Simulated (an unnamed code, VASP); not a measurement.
## Two plane-wave programs on Cd2SnO3

Contents of INCAR:

```
ALGO     = Normal         # electronic algorithm
EDIFF    = 1E-6           # SCF threshold, eV
ENCUT    = 520            # plane-wave cutoff, eV
GGA      = PE             # functional
ISIF     = 2              # what is computed and relaxed
ISMEAR   = 0              # smearing method
LASPH    = T              # aspherical terms in the spheres
LCHARG   = T              # write CHGCAR
LELF     = T              # ELF
LREAL    = F              # projectors in reciprocal space
LVHAR    = T            
LWAVE    = F              # write WAVECAR
NBANDS   = 37             # bands
NELM     = 60             # most SCF steps
PREC     = Accurate       # precision mode
SIGMA    = 0.1            # smearing width, eV
```

File KPOINTS:

```
k-points
0
Gamma
  4 4 4
```

The input POSCAR:

```
Cd2SnO3
1.0
    2.4375373900     -5.1570485600      0.0000000000
    2.4375373900      5.1570485600      0.0000000000
    0.0000000000      0.0000000000      3.8386894700
Cd Sn O
2 1 3
Direct
    0.6549724500      0.3450275500      0.5000000000
    0.3450275500      0.6549724500      0.5000000000
    0.0000000000      0.0000000000      0.0000000000
    0.1453886600      0.8546113400      0.5000000000
    0.8546113400      0.1453886600      0.5000000000
    0.5000000000      0.5000000000      0.0000000000
```

Input for the unnamed code:

```yaml
crystal:
  lattice:
    - [2.43753739, -5.15704856, 0.0]
    - [2.43753739, 5.15704856, 0.0]
    - [0.0, 0.0, 3.83868947]
  atoms:
    - { symbol: Cd, position: [0.65497245, 0.34502755, 0.5] }
    - { symbol: Cd, position: [0.34502755, 0.65497245, 0.5] }
    - { symbol: Sn, position: [0.0, 0.0, 0.0] }
    - { symbol: O, position: [0.14538866, 0.85461134, 0.5] }
    - { symbol: O, position: [0.85461134, 0.14538866, 0.5] }
    - { symbol: O, position: [0.5, 0.5, 0.0] }
basis:
  ecutwfc: 420
kpoints:
  mp_grid: { grid: [4, 4, 4] }
hamiltonian:
  xc: pbe
scf:
  occupations: { method: gaussian, width: 0.1 }
  lower_state_search: "off"
output:
  forces: true
  stress: true
  eigenvalues: true
```

Change from the starting cell: species swapped into the Li2CeO3 type (Cmmm, No. 65).

Alike in both runs: task single point; functional PBE; k mesh 4 × 4 × 4; occupations gaussian, width 0.1 eV; no spin polarisation.

|  | VASP | unnamed code |
| --- | --- | --- |
| version | VASP 6.6.1 | unnamed code |
| potentials or method | VASP PAW PBE potentials, release 64 (Cd, Sn_d, O) | scalar-relativistic, plane waves, PAW |
| plane-wave cutoff (eV) | 520 | 420 |
| valence electrons in the cell | 56 | 72 |

The unnamed code gave:

```
gap on the k mesh at the Fermi level (eV)                     : none
pressure (GPa)                                                : 2.7
traceless stress, the component that is largest in VASP (GPa) : 6.37
rms of the force components (eV/Å)                            : 0.648
```

Task: What did VASP give for the same quantities?

Result: gap on the k mesh at the Fermi level (eV): none; pressure (GPa): 3.4; traceless stress, the component that is largest in VASP (GPa): 7.13; rms of the force components (eV/Å): 0.728.

Atom by atom the forces differ by 0.084 eV/Å (rms over components). A gap of «none» marks a metal or a gap that the smearing closes. VASP's potentials hold 56 valence electrons a cell and the unnamed code's 72, so a difference there can come from the potentials and not from the codes.

The k mesh is coarse, so the values compare programs but aren't converged.

How long it took:

- unnamed code: 6.4 s of wall time on 1 thread of an Intel Xeon at 2.7 GHz, started by `dft run input.yaml --threads 1 --pin off --max-ram 2560MiB --backend cpu --events-out ev --progress --plain --runs-dir out`.

Each time is that of a single run on a host shared with other jobs, which can slow it. A time includes anything else that the run computed. The unnamed code was a development build. These times show the scale of the cost.
